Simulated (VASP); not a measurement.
# CO2 (P4_2/mnm) in VASP: single point with LDA

Aim: the single point of CO2 with LDA.

Everything below comes from runs of VASP 6.6.1. Logs are shortened: lines on timing, memory, paths and dates and some standing lists are left out, and cuts for length are marked.

**1. The cell of the first run**

It takes space group P4_2/mnm (No. 136, tetragonal). Conventional cell: a = 3.516 Å, b = 3.516 Å, c = 4.104 Å, α = 90.00°, β = 90.00°, γ = 90.00°. C (site symmetry mmm) has 2 O at 1.14 Å within 1.5 Å. Within 1.5 Å of O (site symmetry m2m) lie 1 C at 1.14 Å.

**2. Single point, LDA**

The input, INCAR:

```
PREC = Accurate ; ENCUT = 600
EDIFF = 1E-6 ; ISMEAR = 0
SIGMA = 0.01 ; LREAL = F
LASPH = T ; NELM = 120
ALGO = Normal ; ISIF = 2
LWAVE = F ; LCHARG = F
GGA = CA ; NBANDS = 25
GGA_COMPAT = F
```

The input, KPOINTS:

```
Automatic mesh
0
Gamma
  6 6 6
```

The input, POSCAR:

```
CO2
1.0
    3.5161000000      0.0000000000      0.0000000000
    0.0000000000      3.5161000000      0.0000000000
    0.0000000000      0.0000000000      4.1043000000
C O
2 4
Direct
    0.0000000000      0.0000000000      0.0000000000
    0.5000000000      0.5000000000      0.5000000000
    0.2300000000      0.2300000000      0.0000000000
    0.2700000000      0.7300000000      0.5000000000
    0.7700000000      0.7700000000      0.0000000000
    0.7300000000      0.2700000000      0.5000000000
```

Potentials or basis: VASP PAW LDA potentials, release 64 (C, O).

Run with:

```console
> cat potpaw_LDA.64/C/POTCAR potpaw_LDA.64/O/POTCAR > POTCAR
> mpirun -np 1 vasp_std > vasp.out
```

OUTCAR:

```text
PREC = Accurate
   ENCUT = 600
   EDIFF = 1E-6
   ISMEAR = 0
   LREAL = F
   LASPH = T
   NELM = 120
   ISIF = 2
   GGA = CA

 ion  position               nearest neighbor table
   1  0.000  0.000  0.000-   3 1.14   5 1.14
   2  0.500  0.500  0.500-   4 1.14   6 1.14
   3  0.230  0.230  0.000-   1 1.14
   4  0.270  0.730  0.500-   2 1.14
   5  0.770  0.770  0.000-   1 1.14
   6  0.730  0.270  0.500-   2 1.14

  LATTYP: Found a simple tetragonal cell.
 ALAT       =     3.5161000000
 C/A-ratio  =     1.1672876198

  Lattice vectors:

 A1 = (   3.5161000000,   0.0000000000,   0.0000000000)
 A2 = (   0.0000000000,   3.5161000000,   0.0000000000)
 A3 = (   0.0000000000,   0.0000000000,   4.1043000000)

Analysis of symmetry for initial positions (statically):
=====================================================================
 Subroutine PRICEL returns:
 Original cell was already a primitive cell.

 Routine SETGRP: Setting up the symmetry group for a
 simple tetragonal supercell.

 Subroutine GETGRP returns: Found 16 space group operations
 (whereof  8 operations were pure point group operations)
 out of a pool of 16 trial point group operations.

The static configuration has the point symmetry D_2h.
 The point group associated with its full space group is D_4h.

Analysis of symmetry for dynamics (positions and initial velocities):
=====================================================================
 Subroutine PRICEL returns:
 Original cell was already a primitive cell.

 Routine SETGRP: Setting up the symmetry group for a
 simple tetragonal supercell.

 Subroutine GETGRP returns: Found 16 space group operations
 (whereof  8 operations were pure point group operations)
 out of a pool of 16 trial point group operations.

The dynamic configuration has the point symmetry D_2h.
 The point group associated with its full space group is D_4h.

 Subroutine INISYM returns: Found 16 space group operations
 (whereof  8 operations are pure point group operations),
 and found     1 'primitive' translations

----------------------------------------------------------------------------------------

                                     Primitive cell

  volume of cell :      50.7413

  direct lattice vectors                    reciprocal lattice vectors
     3.516100000  0.000000000  0.000000000     0.284406018  0.000000000  0.000000000
     0.000000000  3.516100000  0.000000000     0.000000000  0.284406018  0.000000000
     0.000000000  0.000000000  4.104300000     0.000000000  0.000000000  0.243646907

  length of vectors
     3.516100000  3.516100000  4.104300000     0.284406018  0.284406018  0.243646907

  position of ions in fractional coordinates (direct lattice)
     0.000000000  0.000000000  0.000000000
     0.500000000  0.500000000  0.500000000
     0.230000000  0.230000000  0.000000000
     0.270000000  0.730000000  0.500000000
     0.770000000  0.770000000  0.000000000
     0.730000000  0.270000000  0.500000000

  ion indices of the primitive-cell ions
   primitive index   ion index
                 1           1
                 2           2
                 3           3
                 4           4
                 5           5
                 6           6

----------------------------------------------------------------------------------------

 KPOINTS: Automatic mesh

Automatic generation of k-mesh.
 Grid dimensions read from file:
 generate k-points for:    6    6    6

 Generating k-lattice:

  Cartesian coordinates                     Fractional coordinates (reciprocal lattice)
     0.047401003  0.000000000  0.000000000     0.166666667  0.000000000  0.000000000
     0.000000000  0.047401003  0.000000000     0.000000000  0.166666667  0.000000000
     0.000000000  0.000000000  0.040607818     0.000000000  0.000000000  0.166666667

  Length of vectors
     0.047401003  0.047401003  0.040607818

  Shift w.r.t. Gamma in fractional coordinates (k-lattice)
     0.000000000  0.000000000  0.000000000

 Subroutine IBZKPT returns following result:
 ===========================================

 Found     40 irreducible k-points:

 Following reciprocal coordinates:
            Coordinates               Weight
  0.000000  0.000000  0.000000      1.000000
  0.166667  0.000000  0.000000      4.000000
  0.333333  0.000000  0.000000      4.000000
  0.500000  0.000000  0.000000      2.000000
  0.166667  0.166667  0.000000      4.000000
  0.333333  0.166667  0.000000      8.000000
[... 16 lines left out ...]
  0.333333  0.000000  0.333333      8.000000
  0.500000  0.000000  0.333333      4.000000
 [... further k-points ...]
   k-points           NKPTS =     40   k-points in BZ     NKDIM =     40   number of bands    NBANDS=     25
   number of dos      NEDOS =    301   number of ions     NIONS =      6
   total plane-waves  NPLWV =  28224
   dimension x,y,z NGX =    28 NGY =   28 NGZ =   36
   dimension x,y,z NGXF=    56 NGYF=   56 NGZF=   72
   ions per type =               2   4
   NGX,Y,Z   is equivalent  to a cutoff of  13.24, 13.24, 14.58 a.u.
   NGXF,Y,Z  is equivalent  to a cutoff of  26.48, 26.48, 29.16 a.u.
 SYSTEM =  unknown system
   PREC   = accura    normal or accurate (medium, high low for compatibility)
   ISTART =      0    job   : 0-new  1-cont  2-samecut
   ICHARG =      2    charge: 1-file 2-atom 10-const
   ISPIN  =      1    spin polarized calculation?
   LNONCOLLINEAR =      F non collinear calculations
   LSORBIT =      F    spin-orbit coupling
   LASPH  =      T    aspherical Exc in radial PAW
   ENCUT  =  600.0 eV  44.10 Ry    6.64 a.u.   7.02  7.02  8.20*2*pi/ulx,y,z
   NELM   =    120;   NELMIN=  2; NELMDL= -5     # of ELM steps
   EDIFF  = 0.1E-05   stopping-criterion for ELM
   LREAL  =      F    real-space projection
   EDIFFG = 0.1E-04   stopping-criterion for IOM
   NSW    =      0    number of steps for IOM
   IBRION =     -1    ionic relax: 0-MD 1-quasi-New 2-CG
   NFREE  =      0    steps in history (QN), initial steepest desc. (CG)
   ISIF   =      2    stress and relaxation
   ISYM   =      2    0-nonsym 1-usesym 2-fastsym
   POTIM  = 0.5000    time-step for ionic-motion
   TEBEG  =    0.0;   TEEND  =   0.0 temperature during run
   PSTRESS=    0.0 pullay stress
   NELECT =      32.0000    total number of electrons
   NUPDOWN=      -1.0000    fix difference up-down
   EMIN   =  10.00;   EMAX   =-10.00  energy-range for DOS
   EFERMI =   0.00;   METHOD = LEGACY
   ISMEAR =     0;   SIGMA  =   0.01  broadening in eV -4-tet -1-fermi 0-gaus
   EFERMI_NEDOS =   21; number of points for ismear=-14 and -15
   IALGO  =     38    algorithm
   IMIX   =      4    mixing-type and parameters
     AMIX     =   0.40;   BMIX     =  1.00
     AMIX_MAG =   1.60;   BMIX_MAG =  1.00
  volume/ion in A,a.u.               =       8.46        57.07
  Fermi-wavevector in a.u.,A,eV,Ry     =   1.403905  2.652995 26.816383  1.970949
  Thomas-Fermi vector in A             =   2.526520
   LORBIT       =      0    0 simple, 1 ext, 2 COOP (PROOUT), +10 PAW based schemes
   GGA     = CA    functional components
   LHFCALC =     F    Hartree Fock is set to
   AEXX    =    0.0000 exact exchange contribution
   IVDW    =     0    specifies the selected vdW correction
   LEPSILON=     F    determine dielectric tensor
   LRPA    =     F    only Hartree local field effects (RPA)
 non-spin polarized calculation
 Gauss-broadening in eV      SIGMA  =   0.01
  energy-cutoff  :      600.00
  volume of cell :       50.74
 maximum number of plane-waves:      1724
   NGX = 15   NGY = 15   NGZ = 17

 number of electron      32.0000001 magnetization

 Free energy of the ion-electron system (eV)
  ---------------------------------------------------
  ext. energy  EPLUGINS =         0.00000000
  ---------------------------------------------------
  free energy    TOTEN  =       -48.88471266 eV

  energy without entropy =      -48.88471266  energy(sigma->0) =      -48.88471266

 E-fermi :   1.3684     XC(G=0): -11.4479

 val. band max:        1.2397560521   @ k =   0.5000   0.5000   0.5000
 cond. band min:       6.9482878742   @ k =   0.0000   0.0000   0.0000
 fundamental gap:      5.7085318220
 Fermi energy:         1.3683589262

 k-point     1 :       0.0000    0.0000    0.0000
  band No.  band energies     occupation
      1     -21.4492      2.00000
      2     -20.0893      2.00000
      3     -19.3044      2.00000
      4     -19.3044      2.00000
      5      -6.4619      2.00000
      6      -6.0526      2.00000
[... 17 lines left out ...]
     24      17.9064      0.00000
     25      18.3636      0.00000

 k-point     2 :       0.1667    0.0000    0.0000
  band No.  band energies     occupation
      1     -21.3393      2.00000
      2     -20.1115      2.00000
      3     -19.3733      2.00000
      4     -19.3222      2.00000
      5      -6.2550      2.00000
      6      -5.9403      2.00000
[... 17 lines left out ...]
     24      17.7867      0.00000
     25      18.3884      0.00000

 k-point     3 :       0.3333    0.0000    0.0000
  band No.  band energies     occupation
      1     -21.0369      2.00000
      2     -20.2677      2.00000
      3     -19.4657      2.00000
      4     -19.3745      2.00000
      5      -5.6565      2.00000
      6      -5.6217      2.00000
[... 17 lines left out ...]
     24      17.7924      0.00000
     25      18.5278      0.00000

 k-point     4 :       0.5000    0.0000    0.0000
  band No.  band energies     occupation
      1     -20.6279      2.00000
      2     -20.6279      2.00000
      3     -19.4442      2.00000
      4     -19.4442      2.00000
      5      -5.4629      2.00000
      6      -5.4629      2.00000
[... 17 lines left out ...]
     24      16.8249      0.00000
     25      18.7982      0.00000

 k-point     5 :       0.1667    0.1667    0.0000
  band No.  band energies     occupation
      1     -21.2340      2.00000
      2     -20.1202      2.00000
      3     -19.4204      2.00000
      4     -19.3646      2.00000
      5      -6.0557      2.00000
      6      -5.9304      2.00000
[... 17 lines left out ...]
     24      17.8058      0.00000
     25      18.3810      0.00000

 k-point     6 :       0.3333    0.1667    0.0000
  band No.  band energies     occupation
      1     -20.9453      2.00000
      2     -20.2366      2.00000
      3     -19.5173      2.00000
      4     -19.4266      2.00000
      5      -5.8763      2.00000
      6      -5.4834      2.00000
[... 17 lines left out ...]
     24      17.6509      0.00000
     25      18.4777      0.00000
[... 393 lines left out ...]
 k-point    21 :       0.0000    0.0000    0.3333
  band No.  band energies     occupation
      1     -21.1380      2.00000
      2     -20.4610      2.00000
      3     -19.2991      2.00000
      4     -19.2991      2.00000
      5      -6.6639      2.00000
      6      -5.7218      2.00000
[... 17 lines left out ...]
     24      18.4853      0.00000
     25      19.5957      0.00000

 k-point    22 :       0.1667    0.0000    0.3333
  band No.  band energies     occupation
      1     -21.0469      2.00000
      2     -20.4277      2.00000
      3     -19.3721      2.00000
      4     -19.3391      2.00000
      5      -6.6348      2.00000
      6      -5.8599      2.00000
[... 17 lines left out ...]
     24      18.4847      0.00000
     25      19.1811      0.00000

 k-point    23 :       0.3333    0.0000    0.3333
  band No.  band energies     occupation
      1     -20.8058      2.00000
      2     -20.3926      2.00000
      3     -19.5195      2.00000
      4     -19.4444      2.00000
      5      -6.5692      2.00000
      6      -6.1769      2.00000
[... 17 lines left out ...]
     24      18.2305      0.00000
     25      18.8837      0.00000

 k-point    24 :       0.5000    0.0000    0.3333
  band No.  band energies     occupation
      1     -20.5252      2.00000
      2     -20.5252      2.00000
      3     -19.5502      2.00000
      4     -19.5502      2.00000
      5      -6.4424      2.00000
      6      -6.4424      2.00000
[... 17 lines left out ...]
     24      17.6338      0.00000
     25      18.3385      0.00000

 [... further k-points ...]

------------------------ aborting loop because EDIFF is reached ----------------------------------------

  FORCE on cell =-STRESS in cart. coord.  units (eV):
  Direction    XX          YY          ZZ          XY          YZ          ZX
  --------------------------------------------------------------------------------------
  -------------------------------------------------------------------------------------
  Total       10.3672620     10.3672620      4.9540501      0.0000000      0.0000000      0.0000000
  in kB      327.3505858    327.3505858    156.4261807      0.0000000      0.0000000      0.0000000
  external PRESSURE =     270.3757841 kB  Pullay stress =       0.0000000 kB

 VOLUME and BASIS-vectors are now :
 -----------------------------------------------------------------------------
  energy-cutoff  :      600.00
  volume of cell :       50.74
      direct lattice vectors                 reciprocal lattice vectors
     3.516100000  0.000000000  0.000000000     0.284406018  0.000000000  0.000000000
     0.000000000  3.516100000  0.000000000     0.000000000  0.284406018  0.000000000
     0.000000000  0.000000000  4.104300000     0.000000000  0.000000000  0.243646907

 POSITION                                       TOTAL-FORCE (eV/Angst)
 -----------------------------------------------------------------------------------
      0.00000      0.00000      0.00000         0.000000      0.000000      0.000000
      1.75805      1.75805      2.05215         0.000000      0.000000      0.000000
      0.80870      0.80870      0.00000         1.455585      1.455585     -0.000000
      0.94935      2.56675      2.05215        -1.455585      1.455585     -0.000000
      2.70740      2.70740      0.00000        -1.455585     -1.455585      0.000000
      2.56675      0.94935      2.05215         1.455585     -1.455585      0.000000
 -----------------------------------------------------------------------------------
    total drift:                                0.000000     -0.000000      0.000000

  FREE ENERGIE OF THE ION-ELECTRON SYSTEM (eV)
  ---------------------------------------------------
  free  energy   TOTEN  =       -48.8847126647 eV

  energy  without entropy=      -48.8847126647  energy(sigma->0) =      -48.88471266
```

Wall time 47 s (1 thread of AMD EPYC (Zen 3), shared host); peak memory 0.14 GiB.

Results:

| Property | Result |
| --- | --- |
| Free energy | -48.8847 eV |
| Pressure | 27.0 GPa |
| Largest force | 2.059 eV/Å |
| Band gap on the k mesh | 5.71 eV (least direct gap 6.42 eV) |

Forces on the atoms (eV/Å):
```
C    0.000  0.000  0.000
C    0.000  0.000  0.000
O    1.456  1.456  0.000
O   -1.456  1.456  0.000
O   -1.456 -1.456  0.000
O    1.456 -1.456  0.000
```

Levels at points of the mesh, in eV from the valence-band top:
| k point | band 12 | band 13 | band 14 | band 15 | band 16 | band 17 | band 18 | band 19 | band 20 | band 21 |
| --- | --- | --- | --- | --- | --- | --- | --- | --- | --- | --- |
| (0.00, 0.00, 0.00) | -3.57 | -3.45 | -1.97 | -1.46 | -1.46 | 5.71 | 6.38 | 6.38 | 7.13 | 9.78 |
| (0.50, 0.00, 0.00) | -4.19 | -1.76 | -1.76 | -1.25 | -1.25 | 7.48 | 7.48 | 7.58 | 7.58 | 10.53 |
| (0.50, 0.50, 0.00) | -4.53 | -2.16 | -2.16 | -0.01 | -0.01 | 7.77 | 7.77 | 8.20 | 8.20 | 11.40 |
| (0.00, 0.00, 0.50) | -4.42 | -3.04 | -3.04 | -1.35 | -1.35 | 6.93 | 6.93 | 7.21 | 7.21 | 9.68 |
| (0.50, 0.00, 0.50) | -3.85 | -2.76 | -2.76 | -0.92 | -0.92 | 7.13 | 7.13 | 8.27 | 8.27 | 10.91 |
| (0.50, 0.50, 0.50) | -3.88 | -1.28 | -1.28 | 0.00 | 0.00 | 6.42 | 6.42 | 8.19 | 8.19 | 12.71 |

Caveat: the stress differs along the axes, from 16 to 33 GPa; forces of over 1 eV/Å act on the atoms, so gaps and moduli don't describe the material at rest. A k mesh can miss the band edges.
